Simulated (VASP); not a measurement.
# TlPt2: relaxation of cell and atoms with PBE

TlPt2:

```
Tl Pt
1.0
     4.52889    0.00000    0.00000
     0.00000    3.96959    0.00000
     0.00000    0.00000    7.14655
Tl Pt
2 4
Direct
  0.00000 0.07446 0.47572
  0.50000 0.92554 0.97572
  0.00000 0.60187 0.17857
  0.50000 0.39813 0.67857
  0.50000 0.63973 0.34574
  0.00000 0.36027 0.84574
```

```yaml
Program: VASP 6.6.1
Task: relaxation of cell and atoms
Functional: PBE
Potentials_or_basis: VASP PAW PBE potentials, release 64 (Tl_d, Pt)
Cutoff: 600 eV
k_mesh: 8 × 10 × 6
Occupations: gaussian, width 0.1 eV
Spin: no spin polarisation
Dipole_correction: no
Further_INCAR_settings: ALGO = Fast; EDIFF = 1e-07; IBRION = 2; EDIFFG = -0.01; NSW = 100; ISIF = 3
```

- Relaxed volume: 21.37 Å³/atom
- Relaxed cell: a = 4.519 Å, b = 3.967 Å, c = 7.155 Å, α = 90.00°, β = 90.00°, γ = 90.00°
- Space group after relaxing (to 0.1 Å): Pmn2_1 (No. 31)
- Energy gained by relaxing: 0.1 meV/atom
- Ionic steps: 9
- Pressure after relaxing: 0.0 GPa
- Largest force after relaxing: 0.010 eV/Å
- Band gap on the k mesh: zero (bands 33 and 34 overlap by 2.12 eV)

Forces on the atoms (eV/Å):
```
Tl   0.000  0.006  0.001
Tl   0.000 -0.006  0.001
Pt   0.000 -0.009 -0.004
Pt   0.000  0.009 -0.004
Pt   0.000  0.004  0.003
Pt   0.000 -0.004  0.003
```

Step by step:
| step | energy change (eV) | largest force (eV/Å) | pressure (GPa) | volume (Å³) |
| --- | --- | --- | --- | --- |
| 1 | 0.0000 | 0.0517 | -0.14 | 128.48 |
| 2 | -0.0002 | 0.0273 | 0.17 | 128.13 |
| 3 | -0.0003 | 0.0219 | 0.06 | 128.25 |
| 4 | -0.0003 | 0.0210 | -0.03 | 128.33 |
| 5 | -0.0003 | 0.0212 | -0.03 | 128.33 |
| 6 | -0.0004 | 0.0178 | -0.03 | 128.32 |
| 7 | -0.0006 | 0.0105 | -0.02 | 128.28 |
| 8 | -0.0006 | 0.0136 | 0.00 | 128.21 |
| 9 | -0.0006 | 0.0100 | -0.01 | 128.25 |

Final structure:
```cif
data_structure
_symmetry_space_group_name_H-M 'P 1'
_symmetry_Int_Tables_number 1
_cell_length_a 4.5190
_cell_length_b 3.9666
_cell_length_c 7.1546
_cell_angle_alpha 90.000
_cell_angle_beta 90.000
_cell_angle_gamma 90.000
_cell_volume 128.25
loop_
_atom_site_label
_atom_site_type_symbol
_atom_site_fract_x
_atom_site_fract_y
_atom_site_fract_z
_atom_site_occupancy
Tl1 Tl 0.00000 0.07393 0.47580 1
Tl2 Tl 0.50000 0.92607 0.97580 1
Pt1 Pt 0.00000 0.60082 0.17794 1
Pt2 Pt 0.50000 0.39918 0.67794 1
Pt3 Pt 0.50000 0.64198 0.34630 1
Pt4 Pt 0.00000 0.35802 0.84630 1
```

Levels at points of the mesh, in eV from the Fermi level:
| k point | band 31 | band 32 | band 33 | band 34 | band 35 | band 36 |
| --- | --- | --- | --- | --- | --- | --- |
| (0.00, 0.00, 0.00) | -1.00 | -0.65 | -0.48 | 0.14 | 1.29 | 2.84 |
| (0.50, 0.00, 0.00) | -0.85 | -0.85 | -0.32 | -0.32 | 0.56 | 0.56 |
| (0.00, 0.50, 0.00) | -0.76 | -0.69 | -0.62 | 0.41 | 1.08 | 1.09 |
| (0.50, 0.50, 0.00) | -0.87 | -0.87 | 0.07 | 0.07 | 1.35 | 1.35 |
| (0.00, 0.00, 0.50) | -0.87 | -0.87 | 1.48 | 1.48 | 2.22 | 2.22 |
| (0.50, 0.00, 0.50) | -0.39 | -0.39 | 0.23 | 0.23 | 1.24 | 1.24 |
| (0.00, 0.50, 0.50) | -1.05 | -1.05 | -0.64 | -0.64 | 2.48 | 2.48 |
| (0.50, 0.50, 0.50) | -0.81 | -0.81 | -0.54 | -0.54 | 0.54 | 0.54 |

It took 24 min on 2 MPI ranks on Intel(R) Xeon(R) Platinum 8259CL CPU @ 2.50GHz (Skylake/Cascade Lake), with other jobs on the host, peak memory 0.7 GiB a rank.

Caveat: spin-orbit coupling is left out, which moves the levels of the heavy elements.
